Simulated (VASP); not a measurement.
A run of VASP 6.6.1 is set up as follows.

The input POSCAR:

```
Al
1.0
    4.5467300000      0.0000000000      0.0000000000
   -2.2733700000      3.9375800000      0.0000000000
    0.0000000000      0.0000000000      2.7539300000
Al
2
Direct
    0.3333300000      0.6666700000      0.5000000000
    0.6666700000      0.3333300000      0.5000000000
```

INCAR.step1

```
PREC = Accurate ; ENCUT = 600
ISMEAR = -1 ; SIGMA = 0.05
LREAL = F ; LASPH = T
NELM = 60 ; GGA = PE
ALGO = Normal ; EDIFF = 1E-4
LWAVE = T ; LCHARG = F
```

The input INCAR.step2:

```
PREC = Accurate ; ENCUT = 600
EDIFF = 1E-7 ; ISMEAR = -1
SIGMA = 0.05 ; LREAL = F
LASPH = T ; NELM = 60
ALGO = Normal ; ISIF = 3
LWAVE = F ; LCHARG = F
METAGGA = R2SCAN ; LMIXTAU = T
IBRION = 2 ; NSW = 60
EDIFFG = -0.01 ; PSTRESS = 300.0
ISTART = 1
```

File KPOINTS:

```
Automatic mesh
0
Gamma
  7 7 10
```

Potentials or basis: VASP PAW PBE potentials, release 64 (Al).

The run is started by

```bash
$ cat potpaw_PBE.64/Al/POTCAR > POTCAR
$ cp INCAR.step1 INCAR
$ mpirun -np 1 vasp_std > vasp.out
$ cp INCAR.step2 INCAR
$ mpirun -np 1 vasp_std > vasp.out
```

Q: Predict the space group after relaxing (to 0.1 Å).

A: P6/mmm (No. 191).

Q: Predict the band gap on the k mesh.

A: Zero (bands 3 and 4 overlap by 4.88 eV).

Q: Estimate the relaxed volume.

A: 17.43 Å³/atom.

Q: Predict the relaxed cell.

A: a = 4.062 Å, b = 4.062 Å, c = 2.439 Å, α = 90.00°, β = 90.00°, γ = 120.00°.

Final structure:
```
Al
1.0
     4.06245    0.00004    0.00000
    -2.03120    3.51820    0.00000
     0.00000    0.00000    2.43852
Al
2
Direct
  0.33333 0.66667 0.50000
  0.66667 0.33333 0.50000
```

Caveat: the cell is relaxed towards a set pressure, so the run minimises the enthalpy, not the energy; the volume moved by over 15 % at a fixed basis, so the end points are rough; the PAW data sets were made with another functional, which shifts forces and pressure a little.

Run time: a run of the r2SCAN cell relaxation behind this (2 atoms in its input) took 4 min (wall time) on one MPI rank of Intel Xeon 6975P-C (Granite Rapids). The host was shared with other jobs.
